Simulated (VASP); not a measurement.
# C (P6_3/mmc) in VASP: single point with PBEsol

Aim: the single point of C with PBEsol.

Everything below comes from runs of VASP 6.6.1. Logs are shortened: lines on timing, memory, paths and dates and some standing lists are left out, and cuts for length are marked.

## Step 1: The cell of the first run

The structure is hexagonal, space group P6_3/mmc (No. 194). The conventional cell has a = 2.498 Å, b = 2.498 Å, c = 4.223 Å, α = 90.00°, β = 90.00°, γ = 120.00°. C (site symmetry 3m) has 4 C at 1.54 to 1.58 Å within 2.0 Å.

## Step 2: Single point, PBEsol (strained cell)

Input file INCAR:

```
SYSTEM = C
PREC = Accurate
ENCUT = 1300
EDIFF = 1E-6
ISMEAR = 0
SIGMA = 0.02
LREAL = .False.
LASPH = .True.
NELM = 120
ALGO = Normal
ISIF = 2
LWAVE = .False.
LCHARG = .True.
GGA = PS
LELF = .True.
LVHAR = .True.
NBANDS = 16
GGA_COMPAT = .False.
```

Input file KPOINTS:

```
Automatic mesh
0
Gamma
  9 9 6
  0 0 0
```

Input file POSCAR:

```
C
1.0
    2.4982678403      0.0000000000      0.0000000000
   -1.2491339201      2.1635634152      0.0000000000
    0.0000000000      0.0000000000      4.2229976381
C
4
Direct
    0.3333333333      0.6666666667     -0.0002601248
    0.6666666667      0.3333333333      0.4997398752
    0.3333333333      0.6666666667      0.3742601248
    0.6666666667      0.3333333333      0.8742601248
```

Potentials or basis: VASP PAW PBE potentials, release 64 (C_h).

Launch:

```
cat potpaw_PBE.64/C_h/POTCAR > POTCAR
mpirun -np 1 vasp_std > vasp.out
```

OUTCAR:

```text
SYSTEM = C
   PREC = Accurate
   ENCUT = 1300
   EDIFF = 1E-6
   ISMEAR = 0
   LREAL = .False.
   LASPH = .True.
   NELM = 120
   ISIF = 2
   GGA = PS

 ion  position               nearest neighbor table
   1  0.333  0.667  1.000-
   2  0.667  0.333  0.500-
   3  0.333  0.667  0.374-
   4  0.667  0.333  0.874-

  LATTYP: Found a hexagonal cell.
 ALAT       =     2.4982678403
 C/A-ratio  =     1.6903702517

  Lattice vectors:

 A1 = (   2.4982678403,   0.0000000000,   0.0000000000)
 A2 = (  -1.2491339201,   2.1635634152,   0.0000000000)
 A3 = (   0.0000000000,   0.0000000000,   4.2229976381)

Analysis of symmetry for initial positions (statically):
=====================================================================
 Subroutine PRICEL returns:
 Original cell was already a primitive cell.

 Routine SETGRP: Setting up the symmetry group for a
 hexagonal supercell.

 Subroutine GETGRP returns: Found 24 space group operations
 (whereof  6 operations were pure point group operations)
 out of a pool of 24 trial point group operations.

The static configuration has the point symmetry C_3v.
 The point group associated with its full space group is D_6h.

Analysis of symmetry for dynamics (positions and initial velocities):
=====================================================================
 Subroutine PRICEL returns:
 Original cell was already a primitive cell.

 Routine SETGRP: Setting up the symmetry group for a
 hexagonal supercell.

 Subroutine GETGRP returns: Found 24 space group operations
 (whereof  6 operations were pure point group operations)
 out of a pool of 24 trial point group operations.

The dynamic configuration has the point symmetry C_3v.
 The point group associated with its full space group is D_6h.

 Subroutine INISYM returns: Found 24 space group operations
 (whereof  6 operations are pure point group operations),
 and found     1 'primitive' translations

[... 92 lines left out ...]
   ISPIN  =      1    spin polarized calculation?
   LNONCOLLINEAR =      F non collinear calculations
   LSORBIT =      F    spin-orbit coupling
   LASPH  =      T    aspherical Exc in radial PAW
   ENCUT  = 1300.0 eV  95.55 Ry    9.77 a.u.   7.34  7.34 12.42*2*pi/ulx,y,z
   NELM   =    120;   NELMIN=  2; NELMDL= -5     # of ELM steps
   EDIFF  = 0.1E-05   stopping-criterion for ELM
   LREAL  =      F    real-space projection
   EDIFFG = 0.1E-04   stopping-criterion for IOM
   NSW    =      0    number of steps for IOM
   IBRION =     -1    ionic relax: 0-MD 1-quasi-New 2-CG
   NFREE  =      0    steps in history (QN), initial steepest desc. (CG)
   ISIF   =      2    stress and relaxation
   ISYM   =      2    0-nonsym 1-usesym 2-fastsym
   POTIM  = 0.5000    time-step for ionic-motion
   TEBEG  =    0.0;   TEEND  =   0.0 temperature during run
   PSTRESS=    0.0 pullay stress
   NELECT =      16.0000    total number of electrons
   NUPDOWN=      -1.0000    fix difference up-down
   EMIN   =  10.00;   EMAX   =-10.00  energy-range for DOS
   EFERMI =   0.00;   METHOD = LEGACY
   ISMEAR =     0;   SIGMA  =   0.02  broadening in eV -4-tet -1-fermi 0-gaus
   EFERMI_NEDOS =   21; number of points for ismear=-14 and -15
   IALGO  =     38    algorithm
   IMIX   =      4    mixing-type and parameters
     AMIX     =   0.40;   BMIX     =  1.00
     AMIX_MAG =   1.60;   BMIX_MAG =  1.00
  volume/ion in A,a.u.               =       5.71        38.51
  Fermi-wavevector in a.u.,A,eV,Ry     =   1.454248  2.748129 28.774089  2.114836
  Thomas-Fermi vector in A             =   2.571420
   LORBIT       =      0    0 simple, 1 ext, 2 COOP (PROOUT), +10 PAW based schemes
   GGA     = PS    functional components
   LHFCALC =     F    Hartree Fock is set to
   AEXX    =    0.0000 exact exchange contribution
   IVDW    =     0    specifies the selected vdW correction
   LEPSILON=     F    determine dielectric tensor
   LRPA    =     F    only Hartree local field effects (RPA)
 non-spin polarized calculation
 Gauss-broadening in eV      SIGMA  =   0.02
  energy-cutoff  :     1300.00
  volume of cell :       22.83
 maximum number of plane-waves:      2467
 NGX is ok and might be reduce to    30
   NGX = 15   NGY = 15   NGZ = 25

 number of electron      16.0000000 magnetization

 Free energy of the ion-electron system (eV)
  ---------------------------------------------------
  ext. energy  EPLUGINS =         0.00000000
  ---------------------------------------------------
  free energy    TOTEN  =       -38.43920618 eV

  energy without entropy =      -38.43920618  energy(sigma->0) =      -38.43920618

 E-fermi :  11.1985     XC(G=0): -13.5377

 val. band max:       11.0989218429   @ k =   0.0000   0.0000   0.0000
 cond. band min:      14.1910220577   @ k =   0.3333   0.3333   0.0000
 fundamental gap:      3.0921002148
 Fermi energy:        11.1984640063

 k-point     1 :       0.0000    0.0000    0.0000
  band No.  band energies     occupation
      1     -10.6388      2.00000
      2      -5.2649      2.00000
      3      -2.5829      2.00000
      4       8.1832      2.00000
      5       8.1832      2.00000
      6      10.6141      2.00000
[... 433 lines left out ...]
      3       0.1494      2.00000
      4       0.5538      2.00000
      5       0.5538      2.00000
      6       3.4957      2.00000
[... 8 lines left out ...]
     15      26.6613      0.00000
     16      26.6613      0.00000

 [... further k-points ...]

------------------------ aborting loop because EDIFF is reached ----------------------------------------

  FORCE on cell =-STRESS in cart. coord.  units (eV):
  Direction    XX          YY          ZZ          XY          YZ          ZX
  --------------------------------------------------------------------------------------
  -------------------------------------------------------------------------------------
  Total        0.0272588      0.0272588     -2.6765930      0.0000000      0.0000000      0.0000000
  in kB        1.9133216      1.9133216   -187.8726076      0.0000000      0.0000000      0.0000000
  external PRESSURE =     -61.3486548 kB  Pullay stress =       0.0000000 kB

 VOLUME and BASIS-vectors are now :
 -----------------------------------------------------------------------------
  energy-cutoff  :     1300.00
  volume of cell :       22.83
      direct lattice vectors                 reciprocal lattice vectors
     2.498267840  0.000000000  0.000000000     0.400277338  0.231100229  0.000000000
    -1.249133920  2.163563415  0.000000000     0.000000000  0.462200457  0.000000000
     0.000000000  0.000000000  4.222997638     0.000000000  0.000000000  0.236798617

 POSITION                                       TOTAL-FORCE (eV/Angst)
 -----------------------------------------------------------------------------------
     -0.00000      1.44238      4.22190        -0.000000     -0.000000      0.003017
      1.24913      0.72119      2.11040         0.000000      0.000000      0.003017
     -0.00000      1.44238      1.58050         0.000000     -0.000000     -0.003017
      1.24913      0.72119      3.69200         0.000000      0.000000     -0.003017
 -----------------------------------------------------------------------------------
    total drift:                               -0.000000      0.000000      0.000001

  FREE ENERGIE OF THE ION-ELECTRON SYSTEM (eV)
  ---------------------------------------------------
  free  energy   TOTEN  =       -38.4392061831 eV

  energy  without entropy=      -38.4392061831  energy(sigma->0) =      -38.43920618
```

OSZICAR:

```text
N       E                     dE             d eps       ncg     rms          rms(c)
DAV:   1     0.632701786397E+02    0.63270E+02   -0.14817E+04  1536   0.203E+03
DAV:   2    -0.346085937404E+02   -0.97879E+02   -0.88079E+02  2136   0.279E+02
DAV:   3    -0.396680711012E+02   -0.50595E+01   -0.50174E+01  2120   0.556E+01
DAV:   4    -0.397006725988E+02   -0.32601E-01   -0.32591E-01  1760   0.505E+00
DAV:   5    -0.397009054132E+02   -0.23281E-03   -0.23280E-03  2080   0.402E-01    0.658E+00
DAV:   6    -0.387677465437E+02    0.93316E+00   -0.54961E-01  1824   0.465E+00    0.358E+00
DAV:   7    -0.384380329048E+02    0.32971E+00   -0.62917E-01  2000   0.508E+00    0.460E-01
DAV:   8    -0.384391381703E+02   -0.11053E-02   -0.13653E-02  1632   0.103E+00    0.392E-02
DAV:   9    -0.384391927352E+02   -0.54565E-04   -0.83437E-05  2072   0.811E-02    0.212E-02
DAV:  10    -0.384392064290E+02   -0.13694E-04   -0.10366E-05  1672   0.268E-02    0.284E-03
DAV:  11    -0.384392061831E+02    0.24590E-06   -0.39478E-07  1584   0.579E-03
   1 F= -.38439206E+02 E0= -.38439206E+02  d E =-.810340E-15
```

Run time: 38 s. Hardware: 1 thread of Intel Xeon Platinum 8488C (Sapphire Rapids), shared host; peak memory 0.2 GiB.

What came out:

| Item | Value |
| --- | --- |
| Free energy | -38.4392 eV |
| Pressure | -6.1 GPa |
| Largest force | 0.003 eV/Å |
| Band gap on the k mesh | 3.09 eV (least direct gap 4.86 eV) |

Forces on the atoms (eV/Å):
```
C    0.000  0.000  0.003
C    0.000  0.000  0.003
C    0.000  0.000 -0.003
C    0.000  0.000 -0.003
```

Caveat: the cell differs from its parent crystal (strained cell); the stress differs along the axes, from -19 to 0 GPa; the PAW data sets were made with another functional, which shifts forces and pressure a little.
